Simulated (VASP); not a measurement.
# Rb2FeCl6F: single point with RPBE

The system is Rb2FeCl6F.

```xyz
10
Lattice="0.0000 4.8105 4.8105 4.8105 0.0000 4.8105 4.8105 4.8105 0.0000" Properties=species:S:1:pos:R:3 pbc="T T T"
Fe    0.0000    0.0000    0.0000
Cl    2.0753    4.8105    4.8105
Cl    4.8105    2.0753    4.8105
Cl    7.5458    4.8105    4.8105
Cl    4.8105    7.5458    4.8105
Cl    4.8105    4.8105    2.0753
Cl    4.8105    4.8105    7.5458
Rb    2.4053    2.4053    2.4053
Rb    7.2158    7.2158    7.2158
F     4.8105    4.8105    4.8105
```

| Property | Result |
| --- | --- |
| Program | VASP 6.6.1 |
| Task | single point |
| Functional | RPBE |
| Potentials or basis | VASP PAW PBE potentials, release 64 (Fe, Cl, Rb_sv, F) |
| Cutoff | 520 eV |
| k mesh | 3 × 3 × 3 |
| Occupations | tetrahedron |
| Spin | no spin polarisation |
| Dipole correction | no |
| Further INCAR settings | ALGO = Normal; EDIFF = 1e-07; NBANDS = 48 |

The pressure is 13.6 GPa. The largest force is 3.218 eV/Å and the band gap on the k mesh is zero (an odd number of electrons rules out a gap without spin polarisation).

Forces in eV/Å, atoms in the order of the input:
```
Fe   0.000  0.000  0.000
Cl   3.218  0.000  0.000
Cl   0.000  3.218  0.000
Cl  -3.218  0.000  0.000
Cl   0.000 -3.218  0.000
Cl   0.000  0.000  3.218
Cl   0.000  0.000 -3.218
Rb   0.000  0.000  0.000
Rb   0.000  0.000  0.000
F    0.000  0.000  0.000
```

Levels at points of the mesh, in eV from the Fermi level:
| k point | band 34 | band 35 | band 36 | band 37 | band 38 | band 39 | band 40 | band 41 | band 42 | band 43 |
| --- | --- | --- | --- | --- | --- | --- | --- | --- | --- | --- |
| (0.00, 0.00, 0.00) | -0.13 | -0.13 | -0.13 | -0.09 | -0.09 | -0.09 | 2.99 | 2.99 | 6.22 | 6.79 |

Wall time 120 s on 1 thread of Intel(R) Xeon(R) 6975P-C (Granite Rapids), on a shared host, peak memory 0.39 GiB.

Caveat: the k points lie up to 0.38 Å⁻¹ apart, too coarse for converged energies and pressures of a metal; the PAW data sets were made with another functional, which shifts forces and pressure a little; an odd number of electrons without spin polarisation forces a metal; a magnetic or distorted state may lie lower; the run has no spin polarisation; semilocal functionals often make such compounds metallic where correlation or magnetic order opens a gap, which also shifts bond lengths; tetrahedron occupations give inexact forces and stress in metals. Spin polarisation is off, so any magnetic state and its effect on volume and gap are missing.
